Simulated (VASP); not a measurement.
Cs, 1 atom in the cell. Symmetry: Im-3m, No. 229, cubic system. Conventional cell: a = 6.045 Å, b = 6.045 Å, c = 6.045 Å, α = 90.00°, β = 90.00°, γ = 90.00°. 

* Program: VASP 6.6.1
* Task: single point
* Functional: PBE
* Potentials or basis: VASP PAW PBE potentials, release 64 (Cs_sv)
* Cutoff: 520 eV
* k mesh: 3 × 3 × 3
* Occupations: fermi-dirac, width 0.05 eV
* Spin: no spin polarisation
* Dipole correction: no
* Further INCAR settings: ALGO = Normal; EDIFF = 1e-07; NBANDS = 10

Potentials or basis: VASP PAW PBE potentials, release 64 (Cs_sv).

The run is started by

```console
$ cat potpaw_PBE.64/Cs_sv/POTCAR > POTCAR
$ mpirun -np 1 vasp_std > vasp.out
```

Hardware: 1 thread of Intel(R) Xeon(R) 6975P-C (Granite Rapids), with other jobs on the host.

Task: How long does it take, and how much memory?

Result: Run time: 4.5 s on 1 thread of Intel(R) Xeon(R) 6975P-C (Granite Rapids), on a shared host, peak memory 0.22 GiB. Counts: scf iterations 11, k points 4.
